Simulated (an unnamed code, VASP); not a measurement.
**One calculation of Si, two programs**

```
Si
1.0
     3.83191    0.00000    0.00000
    -1.91595    3.31853    0.00000
     0.00000    0.00000    6.84917
Si
4
Cartesian
  0.0000 2.2124 0.4321
  1.9160 1.1062 3.8567
  0.0000 2.2124 2.9925
  1.9160 1.1062 6.4170
```

Change from the starting cell: strain +0.000 along x and y, +0.080 along z, atoms carried along.

Alike in both runs: task single point; functional r2SCAN; k mesh 12 × 12 × 4; occupations gaussian, width 0.05 eV; no spin polarisation.

|  | VASP | unnamed code |
| --- | --- | --- |
| version | VASP 6.6.1 | unnamed code |
| potentials or method | VASP PAW PBE potentials, release 64 (Si) | scalar-relativistic, plane waves, PAW |
| plane-wave cutoff (eV) | 520 | 500 |
| valence electrons in the cell | 16 | 16 |

```csv
,VASP,unnamed code,unnamed code less VASP
gap on the k mesh at the Fermi level (eV),0.91,0.90,-0.008
least direct gap on the mesh (eV),1.06,1.05,-0.005
pressure (GPa),-5.9,-5.7,+0.19
"traceless stress, the component that is largest in VASP (GPa)",-8.88,-8.83,+0.044
rms of the force components (eV/Å),0.188,0.194,+0.0064
```

VASP's potentials were made for PBE, not for r2SCAN. Atom by atom the forces differ by 0.006 eV/Å (rms over components).

Time and hardware:

|  | VASP | unnamed code |
| --- | --- | --- |
| wall time | not given | 2.2 s |
| run on | 1 core | 2 threads |
| processor | Intel Xeon 6975P-C (Granite Rapids) | Intel Xeon 6975P-C (Granite Rapids) |
| launch command | `mpirun -np 1 vasp_std > vasp.out` | `dft run input.yaml --threads 2 --pin off --max-ram 5120MiB --backend cpu --events-out ev --progress --plain --runs-dir out` |

Each run was timed once on a host shared with other jobs, which can slow it. A run may also have computed things that aren't shown. The unnamed code was a development build.
